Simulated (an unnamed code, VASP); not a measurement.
**One calculation of Si2I, two programs**

```
CELL_PARAMETERS angstrom
3.62316 0.00000 0.00000
0.00000 3.62316 0.00000
0.00000 0.00000 11.68722
ATOMIC_POSITIONS crystal
Si 0.50000 0.00000 0.90883
Si 0.00000 0.50000 0.09117
Si 0.50000 0.00000 0.12209
Si 0.00000 0.50000 0.87791
I 0.50000 0.00000 0.34117
I 0.00000 0.50000 0.65883
```

Change from the starting cell: species swapped into the Ta2Se type (P4/nmm, No. 129).

Alike in both runs: functional PBE; k mesh 10 × 10 × 4; occupations gaussian, width 0.1 eV; no spin polarisation.

The unnamed code relaxed the structure, and its values are those at the end. VASP's run is a single point on that final structure, the one shown.

|  | VASP | unnamed code |
| --- | --- | --- |
| version | VASP 6.6.1 | unnamed code |
| potentials or method | VASP PAW PBE potentials, release 64 (Si, I) | scalar-relativistic, plane waves, PAW |
| plane-wave cutoff (eV) | 520 | 420 |
| valence electrons in the cell | 30 | 50 |

|  | VASP | unnamed code | unnamed code less VASP |
| --- | --- | --- | --- |
| gap on the k mesh at the Fermi level (eV) | none | none | - |
| pressure (GPa) | 0.0 | 0.0 | 0.00 |

A gap of «none» marks a metal or a gap that the smearing closes. VASP's potentials hold 30 valence electrons a cell and the unnamed code's 50, so a difference there can come from the potentials and not from the codes.

Neither program's run includes spin-orbit coupling.

Time and hardware:

|  | unnamed code | VASP |
| --- | --- | --- |
| wall time | 50 s | not given |
| run on | 1 thread | 1 core |
| processor | Intel Xeon 6975P-C (Granite Rapids) | Intel Xeon Platinum 8488C (Sapphire Rapids) |
| launch command | `dft run input.yaml --threads 1 --pin off --max-ram 2560MiB --backend cpu --events-out ev --progress --plain --runs-dir out` | `mpirun -np 1 vasp_std > vasp.out` |

Each run was timed once on a host shared with other jobs, which can slow it. The unnamed code's time covers its whole relaxation, of 6 steps. The unnamed code was a development build.
